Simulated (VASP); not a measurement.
Set up this calculation in VASP 6.6.1, as the native input.

| Item | Value |
| --- | --- |
| Task | single point |
| Functional | PBEsol |
| Potentials or basis | VASP PAW PBE potentials, release 64 (Ni, O) |
| Cutoff | 520 eV |
| k mesh | 8 × 8 × 14 |
| Occupations | gaussian, width 0.15 eV |
| Spin | no spin polarisation |
| Dipole correction | no |
| Further INCAR settings | ALGO = Normal; EDIFF = 1e-06; NBANDS = 36 |

The structure of Ni3O4 lies in POSCAR:

```
Ni3O4
1.0
    2.9242323582     -3.9238236797      0.0000000000
    2.9242323582      3.9238236797      0.0000000000
    0.0000000000      0.0000000000      2.8472645958
Ni O
3 4
Direct
    0.5000000000      0.0000000000      0.5000000000
    0.0000000000      0.5000000000      0.5000000000
    0.0000000000      0.0000000000      0.0000000000
    0.7878888826      0.7878888826      0.5000000000
    0.2121111174      0.2121111174      0.5000000000
    0.2371644473      0.7628355527      0.0000000000
    0.7628355527      0.2371644473      0.0000000000
```

One way to write it, as run:

INCAR

```
SYSTEM = Ni3O4
  PREC = Accurate
  ENCUT = 520
  EDIFF = 1E-6
  ISMEAR = 0
  SIGMA = 0.15
  LREAL = .FALSE.
  LASPH = .TRUE.
  NELM = 80
  ALGO = Normal
  ISIF = 2
  LWAVE = .FALSE.
  LCHARG = .FALSE.
  GGA = PS
  NBANDS = 36
```

KPOINTS

```
regular mesh
0
G
  8 8 14
  0 0 0
```

Potentials or basis: VASP PAW PBE potentials, release 64 (Ni, O).

The run is started by

```bash
$ cat potpaw_PBE.64/Ni/POTCAR potpaw_PBE.64/O/POTCAR > POTCAR
$ mpirun -np 1 vasp_std > vasp.out
```

It gave:

The pressure is 0.3 GPa, the largest force is 0.057 eV/Å and the band gap on the k mesh is zero (bands 27 and 28 overlap by 0.33 eV).

Caveat: the PAW data sets were made with another functional, which shifts forces and pressure a little; the run has no spin polarisation; semilocal functionals often make such compounds metallic where correlation or magnetic order opens a gap, which also shifts bond lengths.

Run time: 9.1 min on 1 thread of AMD EPYC 7R13 Processor (Zen 3), with other jobs on the host, peak memory 0.37 GiB.
